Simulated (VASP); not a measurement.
Runs of VASP 6.6.1 on Ni2Ge. The structure is that of space group P6_3/mmc (No. 194), or close to it. The cells are those of the table. 

```csv
cell,gap on the mesh (eV),pressure (GPa)
"a = 3.853, b = 3.853, c = 4.864 Å, angles 90.0, 90.0, 120.0°, 6 atoms",none,(a)
"a = 3.893, b = 3.893, c = 4.914 Å, angles 90.0, 90.0, 120.0°, 6 atoms",none,14.4
"a = 4.051, b = 4.051, c = 5.114 Å, angles 90.0, 90.0, 120.0°, 6 atoms",none,-10.7
"a = 4.012, b = 4.012, c = 5.064 Å, angles 90.0, 90.0, 120.0°, 6 atoms",none,(b)
"a = 3.932, b = 3.932, c = 4.964 Å, angles 90.0, 90.0, 120.0°, 6 atoms",none,6.7
```

Alike in all rows: task single point; level PBEsol; potentials or basis VASP PAW PBE potentials, release 64 (Ni, Ge_d); no spin polarisation; k mesh 12 × 12 × 8; cutoff (eV) 520; smearing gaussian 0.1 eV.

**Question.** Fill in the values left out.

**Answer.** (a) 23.3; (b) -5.5.

Caveats: the PAW data sets were made with another functional, which shifts forces and pressure a little; the cell stands under pressure (at least some runs); the cell stands under tension (at least some runs).

A k mesh can miss the band edges, and the runs leave out spin-orbit coupling on Ge.

A gap of «none» marks levels without a gap at the run's occupations.

Time and hardware: 5 timed runs behind this (PBEsol single point; inputs of 6 atoms) needed 3.5 to 4.7 min of wall time each (median 3.8 min), on one MPI rank of Intel Xeon Platinum 8488C (Sapphire Rapids). Launch command: `mpirun -np 1 vasp_std > vasp.out`. The hosts were shared, so the times are rough.
